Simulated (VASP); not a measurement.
Set up this calculation in VASP 6.6.1, as the native input.

```yaml
Task: relaxation of cell and atoms
Functional: revPBE
Dispersion: D4
Potentials_or_basis: VASP PAW PBE potentials, release 64 (Br, K_sv)
Cutoff: 600 eV
k_mesh: 7 × 7 × 7
Occupations: fermi-dirac, width 0.05 eV
Spin: no spin polarisation
Dipole_correction: no
Further_INCAR_settings: ALGO = Normal; EDIFF = 1e-07; IBRION = 2; EDIFFG = -0.01; NSW = 60; ISIF = 3
```

The structure of KBr lies in POSCAR:

```
KBr
1.0
    0.0000000000      3.3000000000      3.3000000000
    3.3000000000      0.0000000000      3.3000000000
    3.3000000000      3.3000000000      0.0000000000
Br K
1 1
Direct
    0.5000000000      0.5000000000      0.5000000000
    0.0000000000      0.0000000000      0.0000000000
```

The input as run:

INCAR

```
SYSTEM = KBr
PREC = Accurate
ENCUT = 600
EDIFF = 1E-7
ISMEAR = -1
SIGMA = 0.05
LREAL = .FALSE.
LASPH = .TRUE.
NELM = 60
ALGO = Normal
ISIF = 3
LWAVE = .FALSE.
LCHARG = .FALSE.
GGA = RE
IVDW = 13
IBRION = 2
NSW = 60
EDIFFG = -0.01
```

KPOINTS

```
regular mesh
0
G
  7 7 7
  0 0 0
```

Potentials or basis: VASP PAW PBE potentials, release 64 (Br, K_sv).

Launch:

```bash
$ cat potpaw_PBE.64/Br/POTCAR potpaw_PBE.64/K_sv/POTCAR > POTCAR
$ mpirun -np 1 vasp_std > vasp.out
```

It gave:

* Relaxed volume: 38.22 Å³/atom
* Relaxed cell: a = 4.764 Å, b = 4.764 Å, c = 4.764 Å, α = 60.00°, β = 60.00°, γ = 60.00°
* Space group after relaxing (to 0.1 Å): Fm-3m (No. 225)
* Energy gained by relaxing: 5.9 meV/atom
* Ionic steps: 4
* Pressure after relaxing: 0.0 GPa
* Band gap on the k mesh: 4.57 eV
* Dispersion energy per atom: -0.172 eV

Caveat: the PAW data sets were made with another functional, which shifts forces and pressure a little; an odd mesh through Γ misses points on the zone boundary, where band edges can lie.

Run time: 42 s on 1 thread of Intel(R) Xeon(R) 6975P-C (Granite Rapids), with other jobs on the host, peak memory 0.25 GiB.
